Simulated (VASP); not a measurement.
# AlCr2C (P6_3/mmc) in VASP: a series of runs

The runs below take AlCr2C through relaxation of shape and atoms at fixed volume, relaxation of the atoms, with PBEsol.

Everything below comes from runs of VASP 6.6.1. Logs are shortened: lines on timing, memory, paths and dates and some standing lists are left out, and cuts for length are marked.

## (1) The cell of the first run

The structure is hexagonal, space group P6_3/mmc (No. 194). The conventional cell has a = 2.904 Å, b = 2.904 Å, c = 12.989 Å, α = 90.00°, β = 90.00°, γ = 120.00°. Al (site symmetry -6m2) has 6 Cr at 2.75 Å and 6 Al at 2.90 Å and 6 C at 3.65 Å within 3.7 Å. Within 2.6 Å of Cr (site symmetry 3m) lie 3 C at 1.99 Å. Within 2.6 Å of C (site symmetry -3m) lie 6 Cr at 1.99 Å.

## (2) Relaxation of shape and atoms at fixed volume, PBEsol (11.86 Å³/atom)

INCAR

```
PREC = Accurate
ENCUT = 600
EDIFF = 1E-7
ISMEAR = 0
SIGMA = 0.1
LREAL = False
LASPH = True
NELM = 100
ALGO = Fast
ISIF = 4
LWAVE = False
LCHARG = False
GGA = PS
IBRION = 2
NSW = 50
EDIFFG = -0.01
```

KPOINTS

```
Automatic mesh
0
Gamma
  12 12 4
```

POSCAR

```
AlCr2C
1.0
    2.9044061516      0.0000000000      0.0000000000
   -1.4522030758      2.5152895102      0.0000000000
    0.0000000000      0.0000000000     12.9891564059
Al Cr C
2 4 2
Direct
    0.6666666667      0.3333333333      0.2500000000
    0.3333333333      0.6666666667      0.7500000000
    0.3333333333      0.6666666667      0.4179121310
    0.6666666667      0.3333333333      0.9179121310
    0.6666666667      0.3333333333      0.5820878690
    0.3333333333      0.6666666667      0.0820878690
    0.0000000000      0.0000000000      0.5000000000
    0.0000000000      0.0000000000      0.0000000000
```

Potentials or basis: VASP PAW PBE potentials, release 64 (Al, Cr_pv, C).

Run with:

```
> cat potpaw_PBE.64/Al/POTCAR potpaw_PBE.64/Cr_pv/POTCAR potpaw_PBE.64/C/POTCAR > POTCAR
> mpirun -np 1 vasp_std > vasp.out
```

OUTCAR:

```text
PREC = Accurate
   ENCUT = 600
   EDIFF = 1E-7
   ISMEAR = 0
   LREAL = False
   LASPH = True
   NELM = 100
   ISIF = 4
   GGA = PS
   IBRION = 2
   NSW = 50
   EDIFFG = -0.01

 ion  position               nearest neighbor table
   1  0.667  0.333  0.250-   3 2.75   6 2.75   3 2.75   6 2.75   3 2.75   6 2.75
   2  0.333  0.667  0.750-   4 2.75   5 2.75   4 2.75   5 2.75   4 2.75   5 2.75
   3  0.333  0.667  0.418-   7 1.99   7 1.99   7 1.99   5 2.71   5 2.71   5 2.71   1 2.75   1 2.75
                             1 2.75
   4  0.667  0.333  0.918-   8 1.99   8 1.99   8 1.99   6 2.71   6 2.71   6 2.71   2 2.75   2 2.75
                             2 2.75
   5  0.667  0.333  0.582-   7 1.99   7 1.99   7 1.99   3 2.71   3 2.71   3 2.71   2 2.75   2 2.75
                             2 2.75
   6  0.333  0.667  0.082-   8 1.99   8 1.99   8 1.99   4 2.71   4 2.71   4 2.71   1 2.75   1 2.75
                             1 2.75
   7  0.000  0.000  0.500-   3 1.99   5 1.99   5 1.99   3 1.99   5 1.99   3 1.99
   8  0.000  0.000  0.000-   4 1.99   6 1.99   4 1.99   6 1.99   4 1.99   6 1.99

  LATTYP: Found a hexagonal cell.
 ALAT       =     2.9044061516
 C/A-ratio  =     4.4722245195

  Lattice vectors:

 A1 = (   2.9044061516,   0.0000000000,   0.0000000000)
 A2 = (  -1.4522030758,   2.5152895102,   0.0000000000)
 A3 = (   0.0000000000,   0.0000000000,  12.9891564059)

Analysis of symmetry for initial positions (statically):
=====================================================================
 Subroutine PRICEL returns:
 Original cell was already a primitive cell.

 Routine SETGRP: Setting up the symmetry group for a
 hexagonal supercell.

 Subroutine GETGRP returns: Found 24 space group operations
 (whereof 12 operations were pure point group operations)
 out of a pool of 24 trial point group operations.

The static configuration has the point symmetry D_3d.
 The point group associated with its full space group is D_6h.

Analysis of symmetry for dynamics (positions and initial velocities):
=====================================================================
 Subroutine PRICEL returns:
 Original cell was already a primitive cell.

 Routine SETGRP: Setting up the symmetry group for a
 hexagonal supercell.

 Subroutine GETGRP returns: Found 24 space group operations
 (whereof 12 operations were pure point group operations)
 out of a pool of 24 trial point group operations.

The dynamic configuration has the point symmetry D_3d.
 The point group associated with its full space group is D_6h.

 Subroutine INISYM returns: Found 24 space group operations
[... 120 lines left out ...]
   NELECT =      62.0000    total number of electrons
   NUPDOWN=      -1.0000    fix difference up-down
   EMIN   =  10.00;   EMAX   =-10.00  energy-range for DOS
   EFERMI =   0.00;   METHOD = LEGACY
   ISMEAR =     0;   SIGMA  =   0.10  broadening in eV -4-tet -1-fermi 0-gaus
   EFERMI_NEDOS =   21; number of points for ismear=-14 and -15
   IALGO  =     68    algorithm
   IMIX   =      4    mixing-type and parameters
     AMIX     =   0.40;   BMIX     =  1.00
     AMIX_MAG =   1.60;   BMIX_MAG =  1.00
  volume/ion in A,a.u.               =      11.86        80.04
  Fermi-wavevector in a.u.,A,eV,Ry     =   1.420572  2.684492 27.456901  2.018025
  Thomas-Fermi vector in A             =   2.541473
   LORBIT       =      0    0 simple, 1 ext, 2 COOP (PROOUT), +10 PAW based schemes
   GGA     = PS    functional components
   LHFCALC =     F    Hartree Fock is set to
   AEXX    =    0.0000 exact exchange contribution
   IVDW    =     0    specifies the selected vdW correction
   LEPSILON=     F    determine dielectric tensor
   LRPA    =     F    only Hartree local field effects (RPA)
 conjugate gradient relaxation of ions
 non-spin polarized calculation
 RMM-DIIS sequential band-by-band and
 Gauss-broadening in eV      SIGMA  =   0.10
  energy-cutoff  :      600.00
  volume of cell :       94.89
 maximum number of plane-waves:      3204
 NGX is ok and might be reduce to    24
   NGX = 11   NGY = 11   NGZ = 51

--------------------------------------- Ionic step        1  -------------------------------------------

 number of electron      62.0000019 magnetization

 Free energy of the ion-electron system (eV)
  ---------------------------------------------------
  ext. energy  EPLUGINS =         0.00000000
  ---------------------------------------------------
  free energy    TOTEN  =       -69.80988975 eV

  energy without entropy =      -69.77502994  energy(sigma->0) =      -69.79245984

------------------------ aborting loop because EDIFF is reached ----------------------------------------

  FORCE on cell =-STRESS in cart. coord.  units (eV):
  Direction    XX          YY          ZZ          XY          YZ          ZX
  --------------------------------------------------------------------------------------
  -------------------------------------------------------------------------------------
  Total       -9.9564924     -9.9564924    -10.0952521      0.0000000     -0.0000000     -0.0000000
  in kB     -168.1088885   -168.1088885   -170.4517553      0.0000000     -0.0000000     -0.0000000
  external PRESSURE =    -168.8898441 kB  Pullay stress =       0.0000000 kB
[... 113 lines left out ...]
--------------------------------------- Ionic step        4  -------------------------------------------

 number of electron      62.0000022 magnetization

 Free energy of the ion-electron system (eV)
  ---------------------------------------------------
  ext. energy  EPLUGINS =         0.00000000
  ---------------------------------------------------
  free energy    TOTEN  =       -69.82455066 eV

  energy without entropy =      -69.78992922  energy(sigma->0) =      -69.80723994

 E-fermi :   9.0227     XC(G=0): -12.2258

 val. band max:        9.0205737031   @ k =   0.3333   0.0833   0.0000
 cond. band min:       9.0291410259   @ k =   0.4167   0.0833   0.5000
 fundamental gap:      0.0085673228
 Fermi energy:         9.0226737699

 k-point     1 :       0.0000    0.0000    0.0000
  band No.  band energies     occupation
      1     -34.2219      2.00000
      2     -34.2212      2.00000
      3     -34.0533      2.00000
      4     -34.0533      2.00000
      5     -34.0533      2.00000
      6     -34.0533      2.00000
[... 949 lines left out ...]
     36       9.8772      0.00000
     37      10.1752      0.00000

 [... further k-points ...]

------------------------ aborting loop because EDIFF is reached ----------------------------------------

  FORCE on cell =-STRESS in cart. coord.  units (eV):
  Direction    XX          YY          ZZ          XY          YZ          ZX
  --------------------------------------------------------------------------------------
  -------------------------------------------------------------------------------------
  Total       -9.1731701     -9.1731701     -9.1127015     -0.0000000      0.0000000      0.0000000
  in kB     -154.8830007   -154.8830007   -153.8620286     -0.0000000      0.0000000      0.0000000
  external PRESSURE =    -154.5426766 kB  Pullay stress =       0.0000000 kB
[... 23 lines left out ...]
  FREE ENERGIE OF THE ION-ELECTRON SYSTEM (eV)
  ---------------------------------------------------
  free  energy   TOTEN  =       -69.8245506577 eV

  energy  without entropy=      -69.7899292174  energy(sigma->0) =      -69.80723994

 reached required accuracy - stopping structural energy minimisation
```

OSZICAR:

```text
N       E                     dE             d eps       ncg     rms          rms(c)
DAV:   1     0.779825599649E+03    0.77983E+03   -0.36691E+04  4218   0.205E+03
DAV:   2    -0.749589674075E+01   -0.78732E+03   -0.77097E+03  4223   0.580E+02
[... 62 lines left out ...]
RMM:   7    -0.698245503522E+02   -0.17830E-05   -0.19760E-05  5408   0.168E-02    0.669E-03
RMM:   8    -0.698245505248E+02   -0.17259E-06   -0.34306E-06  4957   0.751E-03    0.719E-03
RMM:   9    -0.698245508040E+02   -0.27920E-06   -0.33839E-06  4408   0.697E-03    0.126E-02
RMM:  10    -0.698245506516E+02    0.15239E-06   -0.21049E-06  4183   0.755E-03    0.406E-03
RMM:  11    -0.698245506456E+02    0.60463E-08   -0.10311E-06  4018   0.480E-03    0.252E-03
RMM:  12    -0.698245506577E+02   -0.12104E-07   -0.11163E-07  2401   0.169E-03
   4 F= -.69824551E+02 E0= -.69807240E+02  d E =-.159861E-03
```

CONTCAR:

```text
AlCr2C
   1.00000000000000
     2.9037018392499645    0.0000000000000000   -0.0000000000000000
    -1.4518509196249823    2.5146795578112404    0.0000000000000000
    -0.0000000000000000   -0.0000000000000000   12.9954583840617701
  Al              Cr              C
     2     4     2
Direct
     0.6666666667000030    0.3333333332999970    0.2500000000000000
     0.3333333332999970    0.6666666667000030    0.7500000000000000
     0.3333333332999970    0.6666666667000030    0.4193450457847474
     0.6666666667000030    0.3333333332999970    0.9193450457847474
     0.6666666667000030    0.3333333332999970    0.5806549542152526
     0.3333333332999970    0.6666666667000030    0.0806549542152526
     1.0000000000000000    1.0000000000000000    0.5000000000000000
     0.0000000000000000    1.0000000000000000    0.0000000000000000

  0.00000000E+00  0.00000000E+00  0.00000000E+00
  0.00000000E+00  0.00000000E+00  0.00000000E+00
  0.00000000E+00  0.00000000E+00  0.00000000E+00
  0.00000000E+00  0.00000000E+00  0.00000000E+00
  0.00000000E+00  0.00000000E+00  0.00000000E+00
  0.00000000E+00  0.00000000E+00  0.00000000E+00
  0.00000000E+00  0.00000000E+00  0.00000000E+00
  0.00000000E+00  0.00000000E+00  0.00000000E+00
```

Run time: 16 min. Hardware: 1 thread of Oxide Virtual Turin-like, shared host; peak memory 0.36 GiB.

What came out:

```yaml
Free_energy: -69.8246 eV
Energy_gained_by_relaxing: 1.8 meV/atom
Ionic_steps: 4
Pressure_after_relaxing: -15.5 GPa
Band_gap_on_the_k_mesh: zero (bands 31 and 32 overlap by 0.83 eV)
```

Stress tensor (GPa, compression positive):
```
-15.49   0.00   0.00
  0.00 -15.49   0.00
  0.00   0.00 -15.39
```

The path:
| step | energy change (eV) | largest force (eV/Å) | pressure (GPa) | volume (Å³) |
| --- | --- | --- | --- | --- |
| 1 | 0.0000 | 0.3896 | -16.89 | 94.89 |
| 2 | -0.0145 | 0.0078 | -15.45 | 94.89 |
| 3 | -0.0145 | 0.0024 | -15.49 | 94.89 |
| 4 | -0.0147 | 0.0003 | -15.45 | 94.89 |

Final structure:
```
Al Cr C
1.0
     2.90370    0.00000    0.00000
    -1.45185    2.51468    0.00000
     0.00000    0.00000   12.99546
Al Cr C
2 4 2
Direct
  0.66667 0.33333 0.25000
  0.33333 0.66667 0.75000
  0.33333 0.66667 0.41935
  0.66667 0.33333 0.91934
  0.66667 0.33333 0.58065
  0.33333 0.66667 0.08065
  0.00000 0.00000 0.50000
  0.00000 0.00000 0.00000
```

Levels at points of the mesh, in eV from the Fermi level:
```tsv
k point	band 27	band 28	band 29	band 30	band 31	band 32	band 33	band 34	band 35	band 36
(0.00, 0.00, 0.00)	-1.08	-1.08	-1.02	-0.91	-0.18	-0.18	-0.16	-0.16	0.65	0.65
(0.50, 0.00, 0.00)	-1.86	-1.84	0.12	0.34	0.35	0.44	0.63	0.64	1.10	1.12
(0.00, 0.00, 0.50)	-1.08	-1.08	-0.96	-0.96	-0.18	-0.18	-0.18	-0.18	0.67	0.67
(0.50, 0.00, 0.50)	-1.85	-1.85	0.23	0.23	0.39	0.39	0.63	0.63	1.11	1.11
```

Caveat: the PAW data sets were made with another functional, which shifts forces and pressure a little; the run has no spin polarisation.

## (3) Relaxation of the atoms, PBEsol

This run uses another cell than the first one, of 10.89 Å³/atom.

INCAR

```
SYSTEM = AlCr2C
PREC = Accurate
ENCUT = 520
EDIFF = 1E-7
ISMEAR = 0
SIGMA = 0.1
LREAL = .False.
LASPH = .True.
NELM = 60
ALGO = Fast
ISIF = 2
LWAVE = .False.
LCHARG = .False.
GGA = PS
IBRION = 2
NSW = 60
EDIFFG = -0.01
```

KPOINTS

```
regular mesh
0
Gamma
  12 12 4
  0 0 0
```

POSCAR

```
AlCr2C
1.0
    2.8251010646      0.0000000000      0.0000000000
   -1.4125505323      2.4466092902      0.0000000000
    0.0000000000      0.0000000000     12.6013736800
Al Cr C
2 4 2
Direct
    0.6666666700      0.3333333300      0.2500000000
    0.3333333300      0.6666666700      0.7500000000
    0.3333333300      0.6666666700      0.4149411600
    0.6666666700      0.3333333300      0.9149411600
    0.6666666700      0.3333333300      0.5850588400
    0.3333333300      0.6666666700      0.0850588400
    0.0000000000      0.0000000000      0.5000000000
    0.0000000000      0.0000000000      0.0000000000
```

Potentials or basis: VASP PAW PBE potentials, release 64 (Al, Cr_pv, C).

Run with:

```
> cat potpaw_PBE.64/Al/POTCAR potpaw_PBE.64/Cr_pv/POTCAR potpaw_PBE.64/C/POTCAR > POTCAR
> mpirun -np 1 vasp_std > vasp.out
```

Wall time 24 min (1 thread of Oxide Virtual Turin-like, shared host); peak memory 0.3 GiB.

It converged, with:

```yaml
Free_energy: -70.2668 eV
Energy_gained_by_relaxing: 0.8 meV/atom
Ionic_steps: 3
Pressure_after_relaxing: -1.9 GPa
Band_gap_on_the_k_mesh: zero (bands 31 and 32 overlap by 0.88 eV)
```

Stress tensor (GPa, compression positive):
```
-2.06  0.00  0.00
 0.00 -2.06  0.00
 0.00  0.00 -1.58
```

The path:
```
step  energy change (eV)  largest force (eV/Å)  pressure (GPa)
   1              0.0000                0.2826           -2.88
   2             -0.0066                0.0456           -1.69
   3             -0.0067                0.0004           -1.90
```

Final structure:
```xyz
8
Lattice="2.8251 0.0000 0.0000 -1.4126 2.4466 0.0000 0.0000 0.0000 12.6014" Properties=species:S:1:pos:R:3 pbc="T T T"
Al    1.4126    0.8155    3.1503
Al    0.0000    1.6311    9.4510
Cr    0.0000    1.6311    5.2406
Cr    1.4126    0.8155   11.5413
Cr    1.4126    0.8155    7.3607
Cr    0.0000    1.6311    1.0601
C     0.0000    0.0000    6.3007
C     0.0000    0.0000    0.0000
```

Levels at points of the mesh, in eV from the Fermi level:
| k point | band 28 | band 29 | band 30 | band 31 | band 32 | band 33 | band 34 | band 35 |
| --- | --- | --- | --- | --- | --- | --- | --- | --- |
| (0.00, 0.00, 0.00) | -1.11 | -1.09 | -1.09 | -0.21 | -0.21 | -0.18 | -0.18 | 0.63 |
| (0.50, 0.00, 0.00) | -1.99 | 0.14 | 0.33 | 0.43 | 0.44 | 0.82 | 0.84 | 1.24 |
| (0.00, 0.00, 0.50) | -1.10 | -1.10 | -1.10 | -0.19 | -0.19 | -0.19 | -0.19 | 0.65 |
| (0.50, 0.00, 0.50) | -2.00 | 0.29 | 0.29 | 0.38 | 0.38 | 0.83 | 0.83 | 1.25 |

Caveat: the PAW data sets were made with another functional, which shifts forces and pressure a little; the run has no spin polarisation. Spin polarisation is off, so any magnetic state and its effect on volume and gap are missing.

The gap in the log of VASP goes by the Fermi energy; the results here count the filled bands.